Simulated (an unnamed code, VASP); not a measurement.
**Two plane-wave programs on C**

INCAR

```
PREC     = Accurate       # precision mode
ENCUT    = 520            # plane-wave cutoff, eV
EDIFF    = 1E-7           # SCF threshold, eV
ISMEAR   = 0              # smearing method
SIGMA    = 0.15           # smearing width, eV
LREAL    = False          # projectors in reciprocal space
LASPH    = True           # aspherical terms in the spheres
NELM     = 60             # most SCF steps
ALGO     = Normal         # electronic algorithm
ISIF     = 2              # what is computed and relaxed
LWAVE    = False          # write WAVECAR
LCHARG   = False          # write CHGCAR
GGA      = PS             # functional
IVDW     = 12             # dispersion correction
NBANDS   = 11             # bands
```

The input KPOINTS:

```
regular mesh
0
Gamma
  21 21 12
```

File POSCAR:

```
C
1.0
    2.4372596835      0.0000000000      0.0000000000
   -1.2186298418      2.1107288015      0.0000000000
    0.0000000000      0.0000000000      3.5001875387
C
2
Direct
    0.3427300877      0.6854601753      0.0000000000
    0.6572699123      0.3145398247      0.0000000000
```

Input for the unnamed code:

```yaml
crystal:
  lattice:
    - [2.4372596835, 0.0, 0.0]
    - [-1.2186298418, 2.1107288015, 0.0]
    - [0.0, 0.0, 3.5001875387]
  atoms:
    - { symbol: C, position: [0.3427300877, 0.6854601753, 0.0] }
    - { symbol: C, position: [0.6572699123, 0.3145398247, 0.0] }
basis:
  ecutwfc: 520.0
kpoints:
  mp_grid: { grid: [21, 21, 12] }
hamiltonian:
  xc: pbesol
  pseudopotentials: { kind: paw, paw: { folder: soft_1 } }
  dispersion: d3bj
scf:
  occupations: { method: gaussian, width: 0.15 }
output:
  forces: true
  stress: true
  eigenvalues: true
```

Change from the starting cell: mode 6 frozen in at +0.040 Å, equal normal strain along x, y and z -0.0083.

Alike in both runs: task single point; functional PBEsol; dispersion D3(BJ); k mesh 21 × 21 × 12; occupations gaussian, width 0.15 eV; no spin polarisation.

|  | VASP | unnamed code |
| --- | --- | --- |
| version | VASP 6.6.1 | unnamed code |
| potentials or method | VASP PAW PBE potentials, release 64 (C) | scalar-relativistic, plane waves, PAW |
| plane-wave cutoff (eV) | 520 | 520 |
| valence electrons in the cell | 8 | 8 |

```csv
,VASP,unnamed code,unnamed code less VASP
gap on the k mesh at the Fermi level (eV),none,none,-
pressure (GPa),11.3,10.6,-0.69
"traceless stress, the component that is largest in VASP (GPa)",17.26,16.70,-0.560
rms of the force components (eV/Å),2.954,2.948,-0.0065
```

VASP's potentials were made for PBE, not for PBEsol, and the unnamed code warns of the same on its side. Atom by atom the forces differ by 0.007 eV/Å (rms over components). A gap of «none» marks a metal or a gap that the smearing closes.

Time and hardware:

- unnamed code: 20 s of wall time on 1 thread of an Arm Neoverse N1, started by `dft run input.yaml --threads 1 --pin off --max-ram 2048MiB --backend cpu --events-out ev --progress --plain --runs-dir out`.

Each run was timed once on a shared host, so it is rough. A run may also have computed things that aren't shown. The unnamed code was a development build.
